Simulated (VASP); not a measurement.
# BiSb (R3m) in VASP: a series of runs, part 2 of 2

VASP 6.6.1. The steps go on from the part before.

## (5) Single point, LDA

File INCAR:

```
SYSTEM = BiSb
PREC = Accurate
ENCUT = 500
EDIFF = 1E-6
ISMEAR = 0
SIGMA = 0.03
LREAL = .FALSE.
LASPH = .TRUE.
NELM = 120
ALGO = Normal
ISIF = 2
LWAVE = .FALSE.
LCHARG = .FALSE.
GGA = CA
NBANDS = 17
GGA_COMPAT = .FALSE.
```

File KPOINTS:

```
regular mesh
0
G
  9 9 9
  0 0 0
```

File POSCAR:

```
BiSb
1.0
    2.2618146924      1.3058593215      3.5480333142
   -2.2618146924      1.3058593215      3.5480333142
    0.0000000000     -2.6117186430      3.5480333142
Sb Bi
1 1
Direct
    0.7561232414      0.7561232414      0.7561232414
    0.2364726165      0.2364726165      0.2364726165
```

Potentials or basis: VASP PAW LDA potentials, release 64 (Sb, Bi_d).

Started as:

```bash
$ cat potpaw_LDA.64/Sb/POTCAR potpaw_LDA.64/Bi_d/POTCAR > POTCAR
$ mpirun -np 1 vasp_std > vasp.out
```

OUTCAR:

```text
SYSTEM = BiSb
   PREC = Accurate
   ENCUT = 500
   EDIFF = 1E-6
   ISMEAR = 0
   LREAL = .FALSE.
   LASPH = .TRUE.
   NELM = 120
   ISIF = 2
   GGA = CA

 ion  position               nearest neighbor table
   1  0.756  0.756  0.756-   2 3.04   2 3.04   2 3.04   2 3.28   2 3.28   2 3.28
   2  0.236  0.236  0.236-   1 3.04   1 3.04   1 3.04   1 3.28   1 3.28   1 3.28

  LATTYP: Found a trigonal (rhomboedric) cell.
 ALAT       =     4.4056344230
 COS(alpha) =     0.4728586023

  Lattice vectors:

 A1 = (   2.2618146924,   1.3058593215,   3.5480333142)
 A2 = (  -2.2618146924,   1.3058593215,   3.5480333142)
 A3 = (   0.0000000000,  -2.6117186430,   3.5480333142)

Analysis of symmetry for initial positions (statically):
=====================================================================
 Subroutine PRICEL returns:
 Original cell was already a primitive cell.

 Routine SETGRP: Setting up the symmetry group for a
 trigonal (rhombohedral) supercell.

 Subroutine GETGRP returns: Found  6 space group operations
 (whereof  6 operations were pure point group operations)
 out of a pool of 12 trial point group operations.

[... 161 lines left out ...]

 E-fermi :   6.8707     XC(G=0):  -9.9598

 val. band max:        6.8527646673   @ k =   0.2222   0.2222   0.1111
 cond. band min:       6.8789407751   @ k =   0.4444   0.4444   0.4444
 fundamental gap:      0.0261761078
 Fermi energy:         6.8706928187

 k-point     1 :       0.0000    0.0000    0.0000
  band No.  band energies     occupation
      1     -15.9488      2.00000
      2     -15.9488      2.00000
      3     -15.9362      2.00000
      4     -15.9362      2.00000
      5     -15.9311      2.00000
      6      -6.1320      2.00000
[... 457 lines left out ...]
      4     -15.9210      2.00000
      5     -15.9189      2.00000
      6      -4.2534      2.00000
[... 9 lines left out ...]
     16      16.5825      0.00000
     17      17.8473      0.00000

 [... further k-points ...]

------------------------ aborting loop because EDIFF is reached ----------------------------------------

  FORCE on cell =-STRESS in cart. coord.  units (eV):
  Direction    XX          YY          ZZ          XY          YZ          ZX
  --------------------------------------------------------------------------------------
  -------------------------------------------------------------------------------------
  Total       -0.7269586     -0.7269586      0.3989202      0.0000000     -0.0000000      0.0000000
  in kB      -18.5237075    -18.5237075     10.1649262      0.0000000     -0.0000000      0.0000000
  external PRESSURE =      -8.9608296 kB  Pullay stress =       0.0000000 kB

 VOLUME and BASIS-vectors are now :
 -----------------------------------------------------------------------------
  energy-cutoff  :      500.00
  volume of cell :       62.88
      direct lattice vectors                 reciprocal lattice vectors
     2.261814692  1.305859322  3.548033314     0.221061434  0.127629879  0.093948761
    -2.261814692  1.305859322  3.548033314    -0.221061434  0.127629879  0.093948761
     0.000000000 -2.611718643  3.548033314     0.000000000 -0.255259757  0.093948761

 POSITION                                       TOTAL-FORCE (eV/Angst)
 -----------------------------------------------------------------------------------
      0.00000      0.00000      8.04825         0.000000      0.000000      0.128771
      0.00000      0.00000      2.51704         0.000000     -0.000000     -0.128771
 -----------------------------------------------------------------------------------
    total drift:                                0.000000     -0.000000      0.000409

  FREE ENERGIE OF THE ION-ELECTRON SYSTEM (eV)
  ---------------------------------------------------
  free  energy   TOTEN  =        -9.3561821241 eV

  energy  without entropy=       -9.3559692140  energy(sigma->0) =       -9.35607567
```

stdout:

```text
POSCAR found type information on POSCAR SbBi
 POSCAR found :  2 types and       2 ions
 scaLAPACK will be used
 LDA part: xc-table for (Slater(with rela. corr.)+CA(PZ))
 , standard interpolation
 POSCAR, INCAR and KPOINTS ok, starting setup
 FFT: planning ... GRIDC
 FFT: planning ... GRID_SOFT
 FFT: planning ... GRID
 WAVECAR not read
 entering main loop
```

Run time: 30 s. Hardware: 1 thread of Intel Xeon 8481C, shared host; peak memory 0.21 GiB.

What came out:

```
Free energy            : -9.3562 eV
Pressure               : -0.9 GPa
Largest force          : 0.129 eV/Å
Band gap on the k mesh : 0.03 eV (least direct gap 0.41 eV)
```

Forces on the atoms (eV/Å):
```
Sb   0.000  0.000  0.129
Bi   0.000  0.000 -0.129
```

Stress tensor (GPa, compression positive):
```
-1.85  0.00  0.00
 0.00 -1.85  0.00
 0.00  0.00  1.02
```

Caveat: spin-orbit coupling is left out, which moves the levels of the heavy elements. A k mesh can miss the band edges.

## (6) Overview

| cell | gap on the mesh (eV) | pressure (GPa) | largest force (eV/Å) |
| --- | --- | --- | --- |
| a = 4.530 Å, angles 58.1°, 2 atoms, atomic positions A | 0.28 | 3.6 | 1.36 |
| a = 4.488 Å, angles 59.3°, 2 atoms, atomic positions B | 0.21 | 0.0 | 0.05 |
| a = 4.660 Å, angles 54.8°, 2 atoms, atomic positions C | none | -0.7 | 0.32 |
| a = 4.406 Å, angles 61.8°, 2 atoms, atomic positions C | 0.03 | -0.9 | 0.13 |

Alike in all rows: task single point; level LDA; potentials or basis VASP PAW LDA potentials, release 64 (Sb, Bi_d); no spin polarisation; k mesh 9 × 9 × 9; cutoff (eV) 500; smearing gaussian 0.03 eV.

Caveats: spin-orbit coupling is left out, which moves the levels of the heavy elements; the cell stands under pressure (at least some runs); forces of over 1 eV/Å act on the atoms, so gaps and moduli don't describe the material at rest (at least some runs).

Absolute energies hang on the potentials; compare differences alone.

The gap in the log of VASP goes by the Fermi energy; the results here count the filled bands.